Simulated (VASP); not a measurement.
# InSb (zincblende type) (F-43m) in VASP: further runs, part 2 of 2

VASP 6.6.1.

### Step 3. Single point, PBEsol (24.92 Å³/atom)

POSCAR reads:

```
InSb
1.0
    0.0000000000      2.9207197736      2.9207197736
    2.9207197736      0.0000000000      2.9207197736
    2.9207197736      2.9207197736      0.0000000000
In Sb
1 1
Direct
    0.0000000000      0.0000000000      0.0000000000
    0.2500000000      0.2500000000      0.2500000000
```

INCAR.step1 reads:

```
SYSTEM = InSb
ALGO = Normal
EDIFF = 1E-6
ENCUT = 400
GGA = PS
GGA_COMPAT = .False.
ISIF = 2
ISMEAR = -1
LASPH = .True.
LCHARG = .True.
LORBIT = 11
LREAL = .False.
LWAVE = .False.
NBANDS = 16
NEDOS = 2001
NELM = 120
PREC = Accurate
SIGMA = 0.05
```

KPOINTS.step1 reads:

```
k-points
0
Gamma
  11 11 11
  0 0 0
```

INCAR.step2 reads:

```
SYSTEM = InSb
ALGO = Normal
EDIFF = 1E-6
ENCUT = 400
GGA = PS
GGA_COMPAT = .False.
ICHARG = 11
ISIF = 2
ISMEAR = -5
LASPH = .True.
LCHARG = .False.
LORBIT = 11
LREAL = .False.
LWAVE = .False.
NBANDS = 16
NEDOS = 2001
NELM = 120
PREC = Accurate
SIGMA = 0.05
```

KPOINTS.step2 reads:

```
k-points
0
Gamma
  17 17 17
  0 0 0
```

Potentials or basis: VASP PAW PBE potentials, release 64 (In_d, Sb).

Command:

```console
cat potpaw_PBE.64/In_d/POTCAR potpaw_PBE.64/Sb/POTCAR > POTCAR
cp INCAR.step1 INCAR
cp KPOINTS.step1 KPOINTS
mpirun -np 1 vasp_std > vasp.out
cp INCAR.step2 INCAR
cp KPOINTS.step2 KPOINTS
mpirun -np 1 vasp_std > vasp.out
```

OUTCAR:

```text
SYSTEM = InSb
   EDIFF = 1E-6
   ENCUT = 400
   GGA = PS
   ICHARG = 11
   ISIF = 2
   ISMEAR = -5
   LASPH = .True.
   LORBIT = 11
   LREAL = .False.
   NELM = 120
   PREC = Accurate

 ion  position               nearest neighbor table
   1  0.000  0.000  0.000-   2 2.53   2 2.53   2 2.53   2 2.53
   2  0.250  0.250  0.250-   1 2.53   1 2.53   1 2.53   1 2.53

  LATTYP: Found a face centered cubic cell.
 ALAT       =     5.8414395472

  Lattice vectors:

 A1 = (   0.0000000000,   2.9207197736,   2.9207197736)
 A2 = (   2.9207197736,   0.0000000000,   2.9207197736)
 A3 = (   2.9207197736,   2.9207197736,   0.0000000000)

Analysis of symmetry for initial positions (statically):
=====================================================================
 Subroutine PRICEL returns:
 Original cell was already a primitive cell.

 Routine SETGRP: Setting up the symmetry group for a
 face centered cubic supercell.

 Subroutine GETGRP returns: Found 24 space group operations
 (whereof 24 operations were pure point group operations)
 out of a pool of 48 trial point group operations.

The static configuration has the point symmetry T_d .

Analysis of symmetry for dynamics (positions and initial velocities):
=====================================================================
 Subroutine PRICEL returns:
 Original cell was already a primitive cell.

 Routine SETGRP: Setting up the symmetry group for a
 face centered cubic supercell.

 Subroutine GETGRP returns: Found 24 space group operations
 (whereof 24 operations were pure point group operations)
 out of a pool of 48 trial point group operations.

The dynamic configuration has the point symmetry T_d .

 Subroutine INISYM returns: Found 24 space group operations
 (whereof 24 operations are pure point group operations),
 and found     1 'primitive' translations

----------------------------------------------------------------------------------------
[... 120 lines left out ...]
   GGA     = PS    functional components
   LHFCALC =     F    Hartree Fock is set to
   AEXX    =    0.0000 exact exchange contribution
   IVDW    =     0    specifies the selected vdW correction
   LEPSILON=     F    determine dielectric tensor
   LRPA    =     F    only Hartree local field effects (RPA)
 non-spin polarized calculation
 Fermi weights with tetrahedron method with Bloechl corrections
  energy-cutoff  :      400.00
  volume of cell :       49.83
 maximum number of plane-waves:       928

 number of electron      17.9999992 magnetization

 Free energy of the ion-electron system (eV)
  ---------------------------------------------------
  ext. energy  EPLUGINS =         0.00000000
  ---------------------------------------------------
  free energy    TOTEN  =        -6.32435887 eV

  energy without entropy =       -6.32435887  energy(sigma->0) =       -6.32435887

 E-fermi :   8.9593     XC(G=0): -10.2647

 val. band max:        8.9555260991   @ k =   0.0000   0.0000   0.0000
 cond. band min:       9.4538421821   @ k =   0.4118   0.4118   0.0000
 fundamental gap:      0.4983160830
 Fermi energy:         8.9593017495

 k-point     1 :       0.0000    0.0000    0.0000
  band No.  band energies     occupation
      1      -6.7339      2.00000
      2      -6.7339      2.00000
      3      -6.7339      2.00000
      4      -6.5127      2.00000
      5      -6.5127      2.00000
      6      -4.3093      2.00000
[... 433 lines left out ...]
      3      -6.7171      2.00000
      4      -6.5169      2.00000
      5      -6.5128      2.00000
      6      -3.9999      2.00000
[... 8 lines left out ...]
     15      15.9708      0.00000
     16      16.5741      0.00000

 [... further k-points ...]

------------------------ aborting loop because EDIFF is reached ----------------------------------------

  FORCE on cell =-STRESS in cart. coord.  units (eV):
  Direction    XX          YY          ZZ          XY          YZ          ZX
  --------------------------------------------------------------------------------------
  -------------------------------------------------------------------------------------
  Total        9.6226940      9.6226940      9.6226940      0.0000000      0.0000000      0.0000000
  in kB      309.3909397    309.3909397    309.3909397      0.0000000      0.0000000      0.0000000
  external PRESSURE =     309.3909397 kB  Pullay stress =       0.0000000 kB

 VOLUME and BASIS-vectors are now :
 -----------------------------------------------------------------------------
  energy-cutoff  :      400.00
  volume of cell :       49.83
      direct lattice vectors                 reciprocal lattice vectors
     0.000000000  2.920719774  2.920719774    -0.171190679  0.171190679  0.171190679
     2.920719774  0.000000000  2.920719774     0.171190679 -0.171190679  0.171190679
     2.920719774  2.920719774  0.000000000     0.171190679  0.171190679 -0.171190679

 POSITION                                       TOTAL-FORCE (eV/Angst)
 -----------------------------------------------------------------------------------
      0.00000      0.00000      0.00000         0.000000      0.000000     -0.000000
      1.46036      1.46036      1.46036        -0.000000     -0.000000      0.000000
 -----------------------------------------------------------------------------------
    total drift:                               -0.000001     -0.000001     -0.000001

  FREE ENERGIE OF THE ION-ELECTRON SYSTEM (eV)
  ---------------------------------------------------
  free  energy   TOTEN  =        -6.3243588745 eV

  energy  without entropy=       -6.3243588745  energy(sigma->0) =       -6.32435887

 total charge

# of ion       s       p       d       tot
------------------------------------------
    1        0.904   1.085   9.908  11.897
    2        1.121   1.570   0.043   2.734
--------------------------------------------------
tot          2.026   2.654   9.951  14.631
```

OUTCAR.step1:

```text
SYSTEM = InSb
   EDIFF = 1E-6
   ENCUT = 400
   GGA = PS
   ISIF = 2
   ISMEAR = -1
   LASPH = .True.
   LORBIT = 11
[... 679 lines left out ...]
    total drift:                               -0.000001     -0.000001     -0.000001

  FREE ENERGIE OF THE ION-ELECTRON SYSTEM (eV)
  ---------------------------------------------------
  free  energy   TOTEN  =        -6.3228502301 eV

  energy  without entropy=       -6.3228161174  energy(sigma->0) =       -6.32283317

 total charge

# of ion       s       p       d       tot
------------------------------------------
    1        0.904   1.084   9.908  11.897
    2        1.121   1.570   0.043   2.734
--------------------------------------------------
tot          2.025   2.654   9.951  14.631
```

OSZICAR.step1:

```text
N       E                     dE             d eps       ncg     rms          rms(c)
DAV:   1     0.109555135289E+03    0.10956E+03   -0.70256E+03  1800   0.102E+03
DAV:   2    -0.396366743360E+00   -0.10995E+03   -0.10658E+03  2088   0.270E+02
DAV:   3    -0.641924663046E+01   -0.60229E+01   -0.60097E+01  2248   0.674E+01
DAV:   4    -0.657443136705E+01   -0.15518E+00   -0.15516E+00  2320   0.121E+01
DAV:   5    -0.658286662453E+01   -0.84353E-02   -0.84351E-02  2600   0.232E+00    0.681E+00
DAV:   6    -0.637992746230E+01    0.20294E+00   -0.20819E-01  2408   0.960E+00    0.376E+00
DAV:   7    -0.632405590274E+01    0.55872E-01   -0.12548E-01  2480   0.443E+00    0.970E-01
DAV:   8    -0.632263157429E+01    0.14243E-02   -0.12812E-02  2328   0.147E+00    0.534E-01
DAV:   9    -0.632286668443E+01   -0.23511E-03   -0.10743E-03  2144   0.225E-01    0.108E-01
DAV:  10    -0.632284032965E+01    0.26355E-04   -0.75689E-05  2360   0.949E-02    0.525E-02
DAV:  11    -0.632284983735E+01   -0.95077E-05   -0.27796E-05  2104   0.621E-02    0.376E-02
DAV:  12    -0.632285023013E+01   -0.39278E-06   -0.11840E-06  1784   0.131E-02
   1 F= -.63228502E+01 E0= -.63228332E+01  d E =-.341127E-04
```

Wall time 2.1 min (1 thread of Intel Xeon 8481C, shared host); peak memory 0.22 GiB.

Results:

```yaml
Valence_electrons_inside_the_program's_atomic_spheres: In 11.90; Sb 2.73
```

Caveat: the PAW data sets were made with another functional, which shifts forces and pressure a little; spin-orbit coupling is left out, which moves the levels of the heavy elements.

### Step 4. Single point, PBEsol (19.03 Å³/atom)

This run uses another cell than the first one, of 19.03 Å³/atom.

POSCAR reads:

```
InSb
1.0
    0.0000000000      2.6699304920      2.6699304920
    2.6699304920      0.0000000000      2.6699304920
    2.6699304920      2.6699304920      0.0000000000
In Sb
1 1
Direct
    0.0000000000      0.0000000000      0.0000000000
    0.2500000000      0.2500000000      0.2500000000
```

INCAR.step1 reads:

```
  PREC = Accurate
  ENCUT = 400
  EDIFF = 1E-6
  ISMEAR = -1
  SIGMA = 0.05
  LREAL = False
  LASPH = True
  NELM = 120
  ALGO = Normal
  ISIF = 2
  LWAVE = False
  LCHARG = True
  GGA = PS
  NBANDS = 16
  GGA_COMPAT = False
  NEDOS = 2001
  LORBIT = 11
```

KPOINTS.step1 reads:

```
Automatic mesh
0
Gamma
  11 11 11
```

INCAR.step2 reads:

```
  PREC = Accurate
  ENCUT = 400
  EDIFF = 1E-6
  ISMEAR = -5
  SIGMA = 0.05
  LREAL = False
  LASPH = True
  NELM = 120
  ALGO = Normal
  ISIF = 2
  LWAVE = False
  LCHARG = False
  GGA = PS
  LORBIT = 11
  NBANDS = 16
  NEDOS = 1001
  ICHARG = 11
  GGA_COMPAT = False
```

KPOINTS.step2 reads:

```
Automatic mesh
0
Gamma
  17 17 17
```

Command:

```console
cat potpaw_PBE.64/In_d/POTCAR potpaw_PBE.64/Sb/POTCAR > POTCAR
cp INCAR.step1 INCAR
cp KPOINTS.step1 KPOINTS
mpirun -np 1 vasp_std > vasp.out
cp INCAR.step2 INCAR
cp KPOINTS.step2 KPOINTS
mpirun -np 1 vasp_std > vasp.out
```

Run time: 45 s. Hardware: 1 thread of Intel Xeon 8481C, shared host; peak memory 0.2 GiB.

It converged, with:

| Property | Result |
| --- | --- |
| Valence electrons inside the program's atomic spheres | In 12.51; Sb 3.08 |

Levels at points of the mesh, in eV from the Fermi level:
```csv
k point,band 7,band 8,band 9,band 10,band 11,band 12
"(0.00, 0.00, 0.00)",0.28,0.28,0.28,2.54,2.54,2.54
```

Caveat: the PAW data sets were made with another functional, which shifts forces and pressure a little; spin-orbit coupling is left out, which moves the levels of the heavy elements.

### Step 5. Single point, PBEsol (34.60 Å³/atom)

This run uses another cell than the first one, of 34.60 Å³/atom.

POSCAR reads:

```
InSb
1.0
    0.0000000000      3.2587100907      3.2587100907
    3.2587100907      0.0000000000      3.2587100907
    3.2587100907      3.2587100907      0.0000000000
In Sb
1 1
Direct
    0.0000000000      0.0000000000      0.0000000000
    0.2500000000      0.2500000000      0.2500000000
```

INCAR.step1 reads:

```
  PREC = Accurate
  ENCUT = 400
  EDIFF = 1E-6
  ISMEAR = -1
  SIGMA = 0.05
  LREAL = F
  LASPH = T
  NELM = 120
  ALGO = Normal
  ISIF = 2
  LWAVE = F
  LCHARG = T
  GGA = PS
  NBANDS = 16
  GGA_COMPAT = F
  NEDOS = 2001
  LORBIT = 11
```

KPOINTS.step1 is that of step 4.

INCAR.step2 reads:

```
  PREC = Accurate
  ENCUT = 400
  EDIFF = 1E-6
  ISMEAR = -5
  SIGMA = 0.05
  LREAL = F
  LASPH = T
  NELM = 120
  ALGO = Normal
  ISIF = 2
  LWAVE = F
  LCHARG = F
  GGA = PS
  LORBIT = 10
  NEDOS = 1001
  ICHARG = 11
  GGA_COMPAT = F
```

KPOINTS.step2 is that of step 4.

Command:

```console
cat potpaw_PBE.64/In_d/POTCAR potpaw_PBE.64/Sb/POTCAR > POTCAR
cp INCAR.step1 INCAR
cp KPOINTS.step1 KPOINTS
mpirun -np 1 vasp_std > vasp.out
cp INCAR.step2 INCAR
cp KPOINTS.step2 KPOINTS
mpirun -np 1 vasp_std > vasp.out
```

Wall time 82 s (1 thread of Intel Xeon 8481C, shared host); peak memory 0.25 GiB.

Results (log left out):

- Valence electrons inside the program's atomic spheres: In 11.44; Sb 2.48

Levels at points of the mesh, in eV from the Fermi level:
```csv
k point,band 7,band 8,band 9,band 10,band 11,band 12
"(0.00, 0.00, 0.00)",-0.36,0.00,0.00,0.00,2.93,2.93
```

Caveat: the PAW data sets were made with another functional, which shifts forces and pressure a little; spin-orbit coupling is left out, which moves the levels of the heavy elements.
